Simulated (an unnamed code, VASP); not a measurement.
# One calculation of SbPt, two programs

```
Pt Sb
1.0
     4.12000    0.00000    0.00000
    -2.06000    3.56802    0.00000
     0.00000    0.00000    5.47000
Pt Sb
2 2
Direct
  0.00175 0.00410 0.49856
  0.99068 0.99850 0.99591
  0.65467 0.32161 0.74768
  0.33154 0.67070 0.24422
```

Change from the starting cell: atoms moved at random, drawn with an rms of 0.05 Å.

Alike in both runs: task single point; functional PBEsol; k mesh 8 × 8 × 5; occupations fermi-dirac, width 0.05 eV; no spin polarisation.

```csv
,VASP,unnamed code
version,VASP 6.6.1,unnamed code
potentials or method,"VASP PAW PBE potentials, release 64 (Pt, Sb)",unnamed-code PAW
plane-wave cutoff (eV),520,420
valence electrons in the cell,30,66
```

The unnamed code gave:

| Item | Value |
| --- | --- |
| gap on the k mesh at the Fermi level (eV) | none |
| pressure (GPa) | 3.7 |
| traceless stress, the component that is largest in VASP (GPa) | 1.07 |
| rms of the force components (eV/Å) | 0.156 |

Problem. Which values does VASP return?

Solution. gap on the k mesh at the Fermi level (eV): none; pressure (GPa): 3.5; traceless stress, the component that is largest in VASP (GPa): 1.09; rms of the force components (eV/Å): 0.157.

VASP's potentials were made for PBE, not for PBEsol. Atom by atom the forces differ by 0.001 eV/Å (rms over components). A gap of «none» marks a metal or a gap that the smearing closes. The functional is the same, so the differences come from potentials, cutoffs and numerics. VASP's potentials hold 30 valence electrons a cell and the unnamed code's 66, so a difference there can come from the potentials and not from the codes.

Spin-orbit coupling is off throughout.

Run times:

- unnamed code: 22 s of wall time on 2 threads of an Arm Neoverse V1, started by `dft run input.yaml --threads 2 --pin off --max-ram 5632MiB --backend cpu --events-out ev --progress --plain --runs-dir out`.

Each time is that of a single run on a shared host, so it is rough. A time includes anything else that the run computed. The unnamed code was a development build.
